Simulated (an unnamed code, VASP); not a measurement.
In2Te2S in VASP and in the unnamed code

File INCAR:

```
SYSTEM = In2Te2S
ALGO = Normal
EDIFF = 1E-7
ENCUT = 520
GGA = PE
ISIF = 2
ISMEAR = 0
LASPH = .TRUE.
LCHARG = .TRUE.
LELF = .TRUE.
LREAL = .FALSE.
LVHAR = .TRUE.
LWAVE = .FALSE.
NBANDS = 30
NELM = 60
PREC = Accurate
SIGMA = 0.1
```

Contents of KPOINTS:

```
k-points
0
G
  4 4 4
  0 0 0
```

Contents of POSCAR:

```
In2Te2S
1.0
    4.8911166500      0.0000000000      0.0000000000
    0.0000000000      4.8911166500      0.0000000000
    0.0000000000      0.0000000000      6.8247977100
In Te S
2 2 1
Direct
    0.5000000000      0.0000000000      0.0000000000
    0.0000000000      0.5000000000      0.0000000000
    0.0000000000      0.0000000000      0.0000000000
    0.5000000000      0.5000000000      0.5000000000
    0.0000000000      0.0000000000      0.5000000000
```

Input for the unnamed code:

```yaml
crystal:
  lattice:
    - [4.89111665, 0.0, 0.0]
    - [0.0, 4.89111665, 0.0]
    - [0.0, 0.0, 6.82479771]
  atoms:
    - { symbol: In, position: [0.5, 0.0, 0.0] }
    - { symbol: In, position: [0.0, 0.5, 0.0] }
    - { symbol: Te, position: [0.0, 0.0, 0.0] }
    - { symbol: Te, position: [0.5, 0.5, 0.5] }
    - { symbol: S, position: [0.0, 0.0, 0.5] }
basis:
  ecutwfc: 420
kpoints:
  mp_grid: { grid: [4, 4, 4] }
hamiltonian:
  xc: pbe
scf:
  occupations: { method: gaussian, width: 0.1 }
  lower_state_search: "off"
output:
  forces: true
  stress: true
  eigenvalues: true
```

Alike in both runs: task single point; functional PBE; k mesh 4 × 4 × 4; occupations gaussian, width 0.1 eV; no spin polarisation.

|  | VASP | unnamed code |
| --- | --- | --- |
| version | VASP 6.6.1 | unnamed code |
| potentials or method | VASP PAW PBE potentials, release 64 (In_d, Te, S) | scalar-relativistic, plane waves, PAW |
| plane-wave cutoff (eV) | 520 | 420 |
| valence electrons in the cell | 44 | 64 |

```csv
,VASP,unnamed code,unnamed code less VASP
gap on the k mesh at the Fermi level (eV),none,none,-
pressure (GPa),12.8,12.9,+0.16
"traceless stress, the component that is largest in VASP (GPa)",-17.08,-17.23,-0.148
```

A gap of «none» marks a metal or a gap that the smearing closes. With one functional, cell and mesh, what is left measures potentials, basis and numerics. VASP's potentials hold 44 valence electrons a cell and the unnamed code's 64, so a difference there can come from the potentials and not from the codes.

Spin-orbit coupling is off throughout.

Run times:

|  | VASP | unnamed code |
| --- | --- | --- |
| wall time | not given | 18 s |
| run on | 1 core | 1 thread |
| processor | AMD EPYC 9R14 (Zen 4) | Intel Xeon at 2.5 GHz (Skylake/Cascade Lake) |
| launch command | `mpirun -np 1 vasp_std > vasp.out` | `dft run input.yaml --threads 1 --pin off --max-ram 2560MiB --backend cpu --events-out ev --progress --plain --runs-dir out` |

Each time is that of a single run on a host shared with other jobs, which can slow it. A time includes anything else that the run computed. The unnamed code was a development build. These times show the scale of the cost.
